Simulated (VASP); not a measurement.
# HCl in VASP: further runs

HCl is run at these levels: r2SCAN; tasks: single point.

All numbers are computed with VASP 6.6.1; they aren't measurements. Logs are shortened: lines on timing, memory, paths and dates and some standing lists are left out, and cuts for length are marked.

**1. The cell of the first run**

The cell holds a disordered packing, 12 atoms: a = 6.739 Å, b = 6.739 Å, c = 6.739 Å, α = 90.00°, β = 90.00°, γ = 90.00°.

**2. Single point, r2SCAN**

Input file POSCAR:

```
HCl
1.0
    6.7386640000      0.0000000000      0.0000000000
    0.0000000000      6.7386640000      0.0000000000
    0.0000000000      0.0000000000      6.7386640000
Cl H
6 6
Direct
    0.0196032923      0.8256681146      0.1055698874
    0.8437280743      0.1803176416      0.5424220587
    0.5707956355      0.5321529609      0.1849624792
    0.1651514306      0.4438862065      0.8428822093
    0.2817769220      0.8640139945      0.5805453425
    0.5469333387      1.0526270489     -0.0198407281
    0.0302582233      0.6896619271     -0.0287445701
    0.9668385306      0.0286258522      0.5504206769
    0.4869511227      0.6771371892      0.2604670599
    0.0377374506      0.3188614242      0.7613230160
    0.4080185627      0.9001190740      0.7259599232
    0.4469580320      1.2156712369     -0.0613177924
```

Input file INCAR.step1:

```
ALGO = Normal
EDIFF = 1E-5
ENCUT = 440
GGA = PE
GGA_COMPAT = F
ISMEAR = -1
LASPH = T
LCHARG = F
LREAL = F
LWAVE = T
NBANDS = 36
NELM = 120
PREC = Accurate
SIGMA = 0.02
```

Input file INCAR.step2:

```
ALGO = Normal
EDIFF = 1E-6
ENCUT = 440
GGA_COMPAT = F
ISIF = 2
ISMEAR = -1
ISTART = 1
LASPH = T
LCHARG = T
LELF = T
LMIXTAU = T
LREAL = F
LVHAR = T
LWAVE = F
METAGGA = R2SCAN
NBANDS = 36
NELM = 120
PREC = Accurate
SIGMA = 0.02
```

Input file KPOINTS:

```
k-points
0
Gamma
  1 1 1
```

Potentials or basis: VASP PAW PBE potentials, release 64 (Cl, H).

The run is started by

```sh
$ cat potpaw_PBE.64/Cl/POTCAR potpaw_PBE.64/H/POTCAR > POTCAR
$ cp INCAR.step1 INCAR
$ mpirun -np 1 vasp_gam > vasp.out
$ cp INCAR.step2 INCAR
$ mpirun -np 1 vasp_gam > vasp.out
```

OUTCAR:

```text
EDIFF = 1E-6
   ENCUT = 440
   ISIF = 2
   ISMEAR = -1
   ISTART = 1
   LASPH = T
   LREAL = F
   METAGGA = R2SCAN
   NELM = 120
   PREC = Accurate

 ion  position               nearest neighbor table
   1  0.020  0.826  0.106-   7 1.29
   2  0.844  0.180  0.542-   8 1.32
   3  0.571  0.532  0.185-   9 1.24
   4  0.165  0.444  0.843-  10 1.32
   5  0.282  0.864  0.581-  11 1.32
   6  0.547  0.053  0.980-  12 1.32
   7  0.030  0.690  0.971-   1 1.29
   8  0.967  0.029  0.550-   2 1.32
   9  0.487  0.677  0.260-   3 1.24
  10  0.038  0.319  0.761-   4 1.32
  11  0.408  0.900  0.726-   5 1.32
  12  0.447  0.216  0.939-   6 1.32

  LATTYP: Found a simple cubic cell.
 ALAT       =     6.7386640000

  Lattice vectors:

 A1 = (   6.7386640000,   0.0000000000,   0.0000000000)
 A2 = (   0.0000000000,   6.7386640000,   0.0000000000)
 A3 = (   0.0000000000,   0.0000000000,   6.7386640000)

Analysis of symmetry for initial positions (statically):
=====================================================================
 Subroutine PRICEL returns:
 Original cell was already a primitive cell.

 Routine SETGRP: Setting up the symmetry group for a
 simple cubic supercell.

 Subroutine GETGRP returns: Found  1 space group operations
 (whereof  1 operations were pure point group operations)
 out of a pool of 48 trial point group operations.

The static configuration has the point symmetry C_1 .

Analysis of symmetry for dynamics (positions and initial velocities):
=====================================================================
 Subroutine PRICEL returns:
 Original cell was already a primitive cell.

 Routine SETGRP: Setting up the symmetry group for a
 simple cubic supercell.

 Subroutine GETGRP returns: Found  1 space group operations
 (whereof  1 operations were pure point group operations)
 out of a pool of 48 trial point group operations.

The dynamic configuration has the point symmetry C_1 .

 Subroutine INISYM returns: Found  1 space group operations
 (whereof  1 operations are pure point group operations),
 and found     1 'primitive' translations

----------------------------------------------------------------------------------------

                                     Primitive cell

  volume of cell :     306.0000

  direct lattice vectors                    reciprocal lattice vectors
     6.738664000  0.000000000  0.000000000     0.148397368  0.000000000  0.000000000
     0.000000000  6.738664000  0.000000000     0.000000000  0.148397368  0.000000000
     0.000000000  0.000000000  6.738664000     0.000000000  0.000000000  0.148397368

  length of vectors
     6.738664000  6.738664000  6.738664000     0.148397368  0.148397368  0.148397368

  position of ions in fractional coordinates (direct lattice)
     0.019603292  0.825668115  0.105569887
     0.843728074  0.180317642  0.542422059
     0.570795635  0.532152961  0.184962479
     0.165151431  0.443886206  0.842882209
     0.281776922  0.864013994  0.580545343
     0.546933339  0.052627049  0.980159272
     0.030258223  0.689661927  0.971255430
     0.966838531  0.028625852  0.550420677
     0.486951123  0.677137189  0.260467060
     0.037737451  0.318861424  0.761323016
     0.408018563  0.900119074  0.725959923
     0.446958032  0.215671237  0.938682208

  ion indices of the primitive-cell ions
   primitive index   ion index
                 1           1
                 2           2
                 3           3
                 4           4
                 5           5
                 6           6
                 7           7
                 8           8
                 9           9
                10          10
                11          11
                12          12

----------------------------------------------------------------------------------------

 KPOINTS: k-points

Automatic generation of k-mesh.
 Grid dimensions read from file:
 generate k-points for:    1    1    1

 Generating k-lattice:

  Cartesian coordinates                     Fractional coordinates (reciprocal lattice)
     0.148397368  0.000000000  0.000000000     1.000000000  0.000000000  0.000000000
     0.000000000  0.148397368  0.000000000     0.000000000  1.000000000  0.000000000
     0.000000000  0.000000000  0.148397368     0.000000000  0.000000000  1.000000000

  Length of vectors
     0.148397368  0.148397368  0.148397368

  Shift w.r.t. Gamma in fractional coordinates (k-lattice)
     0.000000000  0.000000000  0.000000000

 Subroutine IBZKPT returns following result:
 ===========================================

 Found      1 irreducible k-points:

 Following reciprocal coordinates:
            Coordinates               Weight
  0.000000  0.000000  0.000000      1.000000
   k-points           NKPTS =      1   k-points in BZ     NKDIM =      1   number of bands    NBANDS=     36
   number of dos      NEDOS =    301   number of ions     NIONS =     12
   total plane-waves  NPLWV = 110592
   dimension x,y,z NGX =    48 NGY =   48 NGZ =   48
   dimension x,y,z NGXF=    96 NGYF=   96 NGZF=   96
   ions per type =               6   6
   NGX,Y,Z   is equivalent  to a cutoff of  11.84, 11.84, 11.84 a.u.
   NGXF,Y,Z  is equivalent  to a cutoff of  23.68, 23.68, 23.68 a.u.
 SYSTEM =  unknown system
   PREC   = accura    normal or accurate (medium, high low for compatibility)
   ISTART =      1    job   : 0-new  1-cont  2-samecut
   ICHARG =      0    charge: 1-file 2-atom 10-const
   ISPIN  =      1    spin polarized calculation?
   LNONCOLLINEAR =      F non collinear calculations
   LSORBIT =      F    spin-orbit coupling
   LASPH  =      T    aspherical Exc in radial PAW
   ENCUT  =  440.0 eV  32.34 Ry    5.69 a.u.  11.53 11.53 11.53*2*pi/ulx,y,z
   NELM   =    120;   NELMIN=  2; NELMDL=  0     # of ELM steps
   EDIFF  = 0.1E-05   stopping-criterion for ELM
   LREAL  =      F    real-space projection
   EDIFFG = 0.1E-04   stopping-criterion for IOM
   NSW    =      0    number of steps for IOM
   IBRION =     -1    ionic relax: 0-MD 1-quasi-New 2-CG
   NFREE  =      0    steps in history (QN), initial steepest desc. (CG)
   ISIF   =      2    stress and relaxation
   ISYM   =      2    0-nonsym 1-usesym 2-fastsym
   POTIM  = 0.5000    time-step for ionic-motion
   TEBEG  =    0.0;   TEEND  =   0.0 temperature during run
   PSTRESS=    0.0 pullay stress
   NELECT =      48.0000    total number of electrons
   NUPDOWN=      -1.0000    fix difference up-down
   EMIN   =  10.00;   EMAX   =-10.00  energy-range for DOS
   EFERMI =   0.00;   METHOD = LEGACY
   ISMEAR =    -1;   SIGMA  =   0.02  broadening in eV -4-tet -1-fermi 0-gaus
   EFERMI_NEDOS =   21; number of points for ismear=-14 and -15
   IALGO  =     38    algorithm
   IMIX   =      4    mixing-type and parameters
     AMIX     =   0.40;   BMIX     =  1.00
     AMIX_MAG =   1.60;   BMIX_MAG =  1.00
  volume/ion in A,a.u.               =      25.50       172.08
  Fermi-wavevector in a.u.,A,eV,Ry     =   0.882907  1.668452 10.606069  0.779524
  Thomas-Fermi vector in A             =   2.003601
   LORBIT       =      0    0 simple, 1 ext, 2 COOP (PROOUT), +10 PAW based schemes
   METAGGA = R2SCAN    functional components
   LHFCALC =     F    Hartree Fock is set to
   AEXX    =    0.0000 exact exchange contribution
   IVDW    =     0    specifies the selected vdW correction
   LEPSILON=     F    determine dielectric tensor
   LRPA    =     F    only Hartree local field effects (RPA)
 non-spin polarized calculation
  energy-cutoff  :      440.00
  volume of cell :      306.00
 maximum number of plane-waves:      3202
 NGX is ok and might be reduce to    48

 number of electron      47.9999994 magnetization

 Free energy of the ion-electron system (eV)
  ---------------------------------------------------
  ext. energy  EPLUGINS =         0.00000000
  ---------------------------------------------------
  free energy    TOTEN  =       -63.29034304 eV

  energy without entropy =      -63.29034304  energy(sigma->0) =      -63.29034304

 E-fermi :  -3.3924     XC(G=0):  -6.2336

 val. band max:       -3.8748678465   @ k =   0.0000   0.0000   0.0000
 cond. band min:       2.1097358956   @ k =   0.0000   0.0000   0.0000
 fundamental gap:      5.9846037421
 Fermi energy:        -3.3923813956

 k-point     1 :       0.0000    0.0000    0.0000
  band No.  band energies     occupation
      1     -18.8297      2.00000
      2     -18.5091      2.00000
      3     -18.4192      2.00000
      4     -18.3377      2.00000
      5     -18.1937      2.00000
      6     -17.8588      2.00000
[... 28 lines left out ...]
     35       6.3975      0.00000
     36       6.6280      0.00000

------------------------ aborting loop because EDIFF is reached ----------------------------------------

  FORCE on cell =-STRESS in cart. coord.  units (eV):
  Direction    XX          YY          ZZ          XY          YZ          ZX
  --------------------------------------------------------------------------------------
  -------------------------------------------------------------------------------------
  Total       -0.7926696      0.5380110      0.1275626      0.0622729      1.0890690     -1.1742665
  in kB       -4.1503178      2.8169580      0.6679014      0.3260531      5.7022278     -6.1483111
  external PRESSURE =      -0.2218195 kB  Pullay stress =       0.0000000 kB

 VOLUME and BASIS-vectors are now :
 -----------------------------------------------------------------------------
  energy-cutoff  :      440.00
  volume of cell :      306.00
      direct lattice vectors                 reciprocal lattice vectors
     6.738664000  0.000000000  0.000000000     0.148397368  0.000000000  0.000000000
     0.000000000  6.738664000  0.000000000     0.000000000  0.148397368  0.000000000
     0.000000000  0.000000000  6.738664000     0.000000000  0.000000000  0.148397368

 POSITION                                       TOTAL-FORCE (eV/Angst)
 -----------------------------------------------------------------------------------
      0.13210      5.56390      0.71140        -0.031581      0.431451      0.184881
      5.68560      1.21510      3.65520         0.440202     -0.666829     -0.061303
      3.84640      3.58600      1.24640         0.647682     -1.178474     -0.477782
      1.11290      2.99120      5.67990        -0.127925     -0.866603     -0.273686
      1.89880      5.82230      3.91210         0.455784      0.058127      0.097348
      3.68560      0.35464      6.60496        -0.328068      0.709620     -0.173774
      0.20390      4.64740      6.54496        -0.033194     -0.045759      0.085502
      6.51520      0.19290      3.70910        -0.431999      0.631189      0.017970
      3.28140      4.56300      1.75520        -0.708307      1.200134      0.608097
      0.25430      2.14870      5.13030         0.267983      0.392253      0.100368
      2.74950      6.06560      4.89200        -0.451630      0.072514     -0.289844
      3.01190      1.45334      6.32546         0.301053     -0.737621      0.182224
 -----------------------------------------------------------------------------------
    total drift:                               -0.002898     -0.000178      0.000821

  FREE ENERGIE OF THE ION-ELECTRON SYSTEM (eV)
  ---------------------------------------------------
  free  energy   TOTEN  =       -63.2903430370 eV

  energy  without entropy=      -63.2903430370  energy(sigma->0) =      -63.29034304
```

It took 70 s on 1 thread of Intel Xeon 8481C, shared host; peak memory 0.32 GiB.

Results:

```yaml
Free_energy: -63.2903 eV
Pressure: 0.0 GPa
Largest_force: 1.520 eV/Å
```

Forces in eV/Å, atoms in the order of the input:
```
Cl  -0.032  0.431  0.185
Cl   0.440 -0.667 -0.061
Cl   0.648 -1.178 -0.478
Cl  -0.128 -0.867 -0.274
Cl   0.456  0.058  0.097
Cl  -0.328  0.710 -0.174
H   -0.033 -0.046  0.086
H   -0.432  0.631  0.018
H   -0.708  1.200  0.608
H    0.268  0.392  0.100
H   -0.452  0.073 -0.290
H    0.301 -0.738  0.182
```

Stress tensor (GPa, compression positive):
```
-0.42  0.03 -0.61
 0.03  0.28  0.57
-0.61  0.57  0.07
```

Levels at points of the mesh, in eV from the Fermi level:
```
           k point  band 22  band 23  band 24  band 25  band 26  band 27
(0.00, 0.00, 0.00)    -0.93    -0.74    -0.48     5.50     6.79     7.06
```

Caveat: the k points lie up to 0.93 Å⁻¹ apart, too coarse for converged energies, forces and pressures; the atoms stand as in a frame of molecular dynamics; the PAW data sets were made with another functional, which shifts forces and pressure a little.

**3. Single point, r2SCAN**

Input file POSCAR:

```
HCl
1.0
    6.7386640000      0.0000000000      0.0000000000
    0.0000000000      6.7386640000      0.0000000000
    0.0000000000      0.0000000000      6.7386640000
Cl H
6 6
Direct
    0.0328254978      0.8173430223      0.0938910146
    0.8472599316      0.1898447526      0.5527505155
    0.5628860558      0.5252821628      0.1835081850
    0.1836862618      0.4076475693      0.8360559304
    0.2737486244      0.9019592014      0.5775031965
    0.5297044043      1.0629851852     -0.0210575865
    0.0181638378      0.6303771786      0.0326622606
    0.9781018908      0.0496389195      0.5590870831
    0.5172390254      0.6877030818      0.2660616407
    0.0222892846      0.3541354785      0.7380394690
    0.3649388069      0.9712756119      0.7342256566
    0.3544619527      1.1517268111      0.0035021779
```

Input file INCAR.step1:

```
SYSTEM = HCl
ALGO = Normal
EDIFF = 1E-5
ENCUT = 440
GGA = PE
GGA_COMPAT = .False.
ISMEAR = -1
LASPH = .True.
LCHARG = .False.
LREAL = .False.
LWAVE = .True.
NBANDS = 36
NELM = 120
PREC = Accurate
SIGMA = 0.02
```

Input file INCAR.step2:

```
SYSTEM = HCl
ALGO = Normal
EDIFF = 1E-6
ENCUT = 440
GGA_COMPAT = .False.
ISIF = 2
ISMEAR = -1
ISTART = 1
LASPH = .True.
LCHARG = .False.
LMIXTAU = .True.
LREAL = .False.
LWAVE = .False.
METAGGA = R2SCAN
NBANDS = 36
NELM = 120
PREC = Accurate
SIGMA = 0.02
```

Input file KPOINTS:

```
k-points
0
Gamma
  1 1 1
  0 0 0
```

Potentials or basis: VASP PAW PBE potentials, release 64 (Cl, H).

The run is started by

```sh
$ cat potpaw_PBE.64/Cl/POTCAR potpaw_PBE.64/H/POTCAR > POTCAR
$ cp INCAR.step1 INCAR
$ mpirun -np 1 vasp_gam > vasp.out
$ cp INCAR.step2 INCAR
$ mpirun -np 1 vasp_gam > vasp.out
```

It took 91 s on 1 thread of Intel Xeon 8481C, shared host; peak memory 0.32 GiB.

It converged, with:

* Free energy: -63.3274 eV
* Pressure: -0.1 GPa
* Largest force: 1.156 eV/Å

Forces in eV/Å, atoms in the order of the input:
```
Cl  -0.223 -0.777 -0.140
Cl  -0.421  0.049 -0.244
Cl   0.098 -0.401 -0.060
Cl  -0.292  0.028 -0.013
Cl   0.041 -0.118 -0.190
Cl  -0.928  0.422  0.289
H    0.207  1.048  0.288
H    0.204 -0.018  0.072
H   -0.111  0.427  0.181
H    0.342 -0.111  0.072
H    0.014 -0.125 -0.133
H    1.068 -0.426 -0.121
```

Stress tensor (GPa, compression positive):
```
-0.54  0.07  0.19
 0.07 -0.09  0.16
 0.19  0.16  0.22
```

Levels at points of the mesh, in eV from the Fermi level:
```
           k point  band 22  band 23  band 24  band 25  band 26  band 27
(0.00, 0.00, 0.00)    -0.86    -0.82    -0.56     5.62     6.70     7.14
```

Caveat: the k points lie up to 0.93 Å⁻¹ apart, too coarse for converged energies, forces and pressures; the atoms stand as in a frame of molecular dynamics; the PAW data sets were made with another functional, which shifts forces and pressure a little.
